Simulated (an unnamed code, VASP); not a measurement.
**Two plane-wave programs on Ni**

The input INCAR:

```
PREC = Accurate ; ENCUT = 520
EDIFF = 1E-6 ; ISMEAR = -1
SIGMA = 0.05 ; LREAL = False
LASPH = True ; NELM = 150
ALGO = Normal ; ISIF = 2
LWAVE = False ; LCHARG = False
ISPIN = 2 ; MAGMOM = -0.657 -0.657 -0.669 -0.669
LORBIT = 11 ; LMAXMIX = 4
GGA = PS ; NBANDS = 32
```

The input KPOINTS:

```
Automatic mesh
0
Gamma
  17 17 5
```

File POSCAR:

```
Ni
1.0
    2.3797211830      0.0000000000      0.0000000000
   -1.1898605915      2.0608989984      0.0000000000
    0.0000000000      0.0000000000      7.7978683734
Ni
4
Direct
    0.0000000000      0.0000000000      0.0000000000
    0.0000000000      0.0000000000      0.5000000000
    0.3333333333      0.6666666667      0.2500000000
    0.6666666667      0.3333333333      0.7500000000
```

Input for the unnamed code:

```yaml
crystal:
  lattice:
    - [2.379721183, 0.0, 0.0]
    - [-1.1898605915, 2.0608989984, 0.0]
    - [0.0, 0.0, 7.7978683734]
  atoms:
    - { symbol: Ni, position: [0.0, 0.0, 0.0], spin: -0.657 }
    - { symbol: Ni, position: [0.0, 0.0, 0.5], spin: -0.657 }
    - { symbol: Ni, position: [0.3333333333, 0.6666666667, 0.25], spin: -0.669 }
    - { symbol: Ni, position: [0.6666666667, 0.3333333333, 0.75], spin: -0.669 }
hamiltonian:
  xc: pbesol
  pseudopotentials:
    kind: paw
    paw:
      Ni: "pseudopotentials/Ni.paw"
basis:
  ecutwfc: 420
  fft_grid_basis: typed
kpoints:
  mp_grid: { grid: [17, 17, 5], shift: [0, 0, 0] }
magnetization:
  spin_polarized: true
scf:
  occupations: { method: fermi_dirac, width: 0.05 }
  lower_state_search: "off"
output:
  stress: true
```

Alike in both runs: task single point; functional PBEsol; k mesh 17 × 17 × 5; occupations fermi-dirac, width 0.05 eV; collinear spin.

|  | VASP | unnamed code |
| --- | --- | --- |
| version | VASP 6.6.1 | unnamed code |
| potentials or method | VASP PAW PBE potentials, release 64 (Ni) | plane waves (420 eV) with PAW, scalar-relativistic |
| plane-wave cutoff (eV) | 520 | 420 |
| valence electrons in the cell | 40 | 72 |

VASP gave:

| Quantity | Value |
| --- | --- |
| pressure (GPa) | 23.1 |
| traceless stress, the component that is largest in VASP (GPa) | -0.23 |
| net moment per atom (μB) | 0.59 |
| size of the moment on the site where the two differ most (μB) | 0.59 |

**Question.** What did the unnamed code give for the same quantities?

**Answer.** Pressure (GPa): 23.6; traceless stress, the component that is largest in VASP (GPa): -0.28; net moment per atom (μB): 0.60; size of the moment on the site where the two differ most (μB): 0.64.

VASP's potentials were made for PBE, not for PBEsol, and the unnamed code warns of the same on its side. Site moments also hang on the region over which each program counts them. VASP's potentials hold 40 valence electrons a cell and the unnamed code's 72, so a difference there can come from the potentials and not from the codes.
